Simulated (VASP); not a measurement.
Input of a VASP 6.6.1 run:

INCAR

```
  PREC = Accurate
  ENCUT = 600
  EDIFF = 1E-6
  ISMEAR = 0
  SIGMA = 0.1
  LREAL = False
  LASPH = True
  NELM = 120
  ALGO = Normal
  ISIF = 2
  LWAVE = False
  LCHARG = False
  GGA = PE
  NBANDS = 27
  GGA_COMPAT = False
```

KPOINTS

```
Automatic mesh
0
Gamma
  4 4 4
```

File POSCAR:

```
Si4BN3
1.0
    4.3717731237      0.0000000000      0.0000000000
    0.0000000000      4.3717731237      0.0000000000
    0.0000000000      0.0000000000      4.3717731237
Si B N
4 1 3
Direct
    0.7426367917      0.2573632083      0.7426367917
    0.7426367917      0.7426367917      0.2573632083
    0.2573632083      0.2573632083      0.2573632083
    0.2573632083      0.7426367917      0.7426367917
    0.0000000000      0.0000000000      0.0000000000
    0.5000000000      0.5000000000      0.0000000000
    0.5000000000      0.0000000000      0.5000000000
    0.0000000000      0.5000000000      0.5000000000
```

Potentials or basis: VASP PAW PBE potentials, release 64 (Si, B, N).

Command:

```bash
$ cat potpaw_PBE.64/Si/POTCAR potpaw_PBE.64/B/POTCAR potpaw_PBE.64/N/POTCAR > POTCAR
$ mpirun -np 1 vasp_std > vasp.out
```

Question: Predict the pressure.

Answer: -0.6 GPa.

Question: Estimate the band gap on the k mesh.

Answer: Zero (bands 17 and 18 overlap by 3.62 eV).

Forces on the atoms (eV/Å):
```
Si  -0.011  0.011 -0.011
Si  -0.011 -0.011  0.011
Si   0.011  0.011  0.011
Si   0.011 -0.011 -0.011
B    0.000  0.000  0.000
N    0.000  0.000  0.000
N    0.000  0.000  0.000
N    0.000  0.000  0.000
```

Run time: the PBE single point behind this (8 atoms in its input) needed 16 s on one MPI rank of Intel Xeon 8481C. The host was shared with other jobs, which can slow a run.
